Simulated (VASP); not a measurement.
Runs of VASP 6.6.1 on W. The structure is that of space group I4/mmm (No. 139), or close to it. The cells are those of the table. 

```csv
cell,further INCAR settings,gap on the mesh (eV),pressure (GPa)
"a = 2.810, b = 2.810, c = 3.364 Å, angles 53.2, 53.2, 73.5°, 1 atom",ALGO = Fast; EDIFF = 1e-06; NBANDS = 13,none,(d)
"a = 2.940, b = 2.940, c = 2.785 Å, angles 61.7, 61.7, 56.5°, 1 atom",ALGO = Fast; EDIFF = 1e-06; NBANDS = 13,none,(b)
"a = 2.860, b = 2.860, c = 2.932 Å, angles 59.2, 59.2, 61.7°, 1 atom",ALGO = Fast; EDIFF = 1e-06; NBANDS = 13,none,-19.5
"a = 2.804, b = 2.804, c = 3.306 Å, angles 53.9, 53.9, 72.2°, 1 atom",ALGO = Fast; EDIFF = 1e-06; NBANDS = 13,none,-24.1
"a = 2.772, b = 2.772, c = 3.041 Å, angles 56.7, 56.7, 66.5°, 1 atom",ALGO = Fast; EDIFF = 1e-06; NBANDS = 13,none,-10.6
"a = 2.783, b = 2.783, c = 2.989 Å, angles 57.5, 57.5, 65.0°, 1 atom",ALGO = Fast; EDIFF = 1e-06; NBANDS = 13,none,-9.3
"a = 2.765, b = 2.765, c = 3.093 Å, angles 56.0, 56.0, 68.0°, 1 atom",ALGO = Fast; EDIFF = 1e-06; NBANDS = 13,none,-12.0
"a = 2.758, b = 2.758, c = 3.025 Å, angles 56.7, 56.7, 66.5°, 1 atom",ALGO = Fast; EDIFF = 1e-06; NBANDS = 13,none,(c)
"a = 2.768, b = 2.768, c = 3.313 Å, angles 53.2, 53.2, 73.5°, 1 atom",ALGO = Fast; EDIFF = 1e-07; NBANDS = 13,none,(a)
"a = 2.817, b = 2.817, c = 2.888 Å, angles 59.2, 59.2, 61.7°, 1 atom",ALGO = Fast; EDIFF = 1e-06; NBANDS = 13,none,-7.8
"a = 2.930, b = 2.930, c = 2.696 Å, angles 62.6, 62.6, 54.8°, 1 atom",ALGO = Fast; EDIFF = 1e-07; NBANDS = 13,none,-7.0
"a = 2.841, b = 2.841, c = 2.983 Å, angles 58.3, 58.3, 63.3°, 1 atom",ALGO = Fast; EDIFF = 1e-07; NBANDS = 13,none,-19.9
```

Alike in all rows: task single point; level LDA; potentials or basis VASP PAW LDA potentials, release 64 (W_sv); no spin polarisation; k mesh 22 × 22 × 22; cutoff (eV) 520; smearing gaussian 0.15 eV.

Task: Estimate the missing entries.

Result: (a) -11.0; (b) -19.3; (c) -6.1; (d) -22.7.

Caveats: spin-orbit coupling is left out, which moves the levels of the heavy elements; the stress differs along the axes, from -33 to -2 GPa (at least some runs); the stress differs along the axes, from -23 to -12 GPa (at least some runs); the stress differs along the axes, from -29 to -15 GPa (at least some runs); the stress differs along the axes, from -30 to -12 GPa (at least some runs); the stress differs along the axes, from -30 to -1 GPa (at least some runs); the stress differs along the axes, from -29 to 1 GPa (at least some runs).

A k mesh can miss the band edges, and the runs leave out spin-orbit coupling on W.

A gap of «none» marks levels without a gap at the run's occupations.

Timing: 12 timed runs behind this (LDA single point) took 94 s to 2.3 min of wall time each (median 1.8 min), on one MPI rank of Intel Xeon Platinum 8488C (Sapphire Rapids). Launch command: `mpirun -np 1 vasp_std > vasp.out`. The hosts were shared with other jobs.
